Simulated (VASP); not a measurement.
A run of VASP 6.6.1:

File INCAR:

```
PREC = Accurate ; ENCUT = 600
EDIFF = 1E-6 ; ISMEAR = 0
SIGMA = 0.02 ; LREAL = False
LASPH = True ; NELM = 120
ALGO = Normal ; ISIF = 2
LWAVE = False ; LCHARG = False
GGA = PE ; NBANDS = 16
GGA_COMPAT = False
```

The input KPOINTS:

```
Automatic mesh
0
Gamma
  10 10 10
```

The input POSCAR:

```
CuI
1.0
    0.0000000000      3.0315000000      3.0315000000
    3.0315000000      0.0000000000      3.0315000000
    3.0315000000      3.0315000000      0.0000000000
Cu I
1 1
Direct
    0.2500000000      0.2500000000      0.2500000000
    0.0000000000      0.0000000000      0.0000000000
```

Potentials or basis: VASP PAW PBE potentials, release 64 (Cu, I).

The run is started by

```bash
$ cat potpaw_PBE.64/Cu/POTCAR potpaw_PBE.64/I/POTCAR > POTCAR
$ mpirun -np 1 vasp_std > vasp.out
```

Hardware: 1 thread of Intel Xeon 8481C (shared host).

Q: Estimate the wall time of this run.

A: Run time: 46 s on 1 thread of Intel Xeon 8481C, with other jobs on the host, peak memory 0.23 GiB. Counts: scf iterations 14, k points 47.
